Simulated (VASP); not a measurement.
Runs of VASP 6.6.1 on La. The structure is that of space group Fm-3m (No. 225), or close to it. The cells are those of the table. This isn't the form of La at room conditions, which is double hcp.

```csv
task,level,potentials or basis,spin,cell,cutoff (eV),gap on the mesh (eV),pressure (GPa)
single point,PBE,"VASP PAW PBE potentials, release 64 (La)","non-collinear, zero start, SOC","a = 3.735 Å, angles 60.0°, 1 atom",520,-,0.0
electric field gradients,PBEsol,"VASP PAW PBE potentials, release 64 (La)",off,"a = 3.735 Å, angles 60.0°, 1 atom",520,none,-2.1
relaxation of cell and atoms,PBE,"VASP PAW PBE potentials, release 64 (La)",off,"relaxed from a = 3.433 Å, angles 60.0°, 1 atom",600,none,0.0
single point,PBE,"VASP PAW PBE potentials, release 64 (La)",off,"a = 3.735 Å, angles 60.0°, 1 atom",520,none,0.1
electric field gradients,LDA,"VASP PAW LDA potentials, release 64 (La)",off,"a = 3.735 Å, angles 60.0°, 1 atom",520,none,(a)
```

Alike in all rows: k mesh 13 × 13 × 13; smearing fermi-dirac 0.08 eV.

Estimate the missing entries.

(a) -3.5.

Caveats: spin-orbit coupling is left out, which moves the levels of the heavy elements (at least some runs); the PAW data sets were made with another functional, which shifts forces and pressure a little (at least some runs); the cell stands under tension (at least some runs).

A k mesh can miss the band edges, and rows without SOC leave out spin-orbit coupling on La.

A gap of «none» marks levels without a gap at the run's occupations.

Cost: 5 timed runs behind this took 31 s to 3 min of wall time each (median 51 s), on one MPI rank of Intel Xeon Platinum 8124M (Skylake/Cascade Lake). Of these: PBE single point, 51 s; PBE cell relaxation, 85 s; PBE single point with spin-orbit coupling, 3 min. Launch command of the longest: `mpirun -np 1 vasp_ncl > vasp.out`. Each time covers all that its run computed. The hosts were shared, so the times are rough.
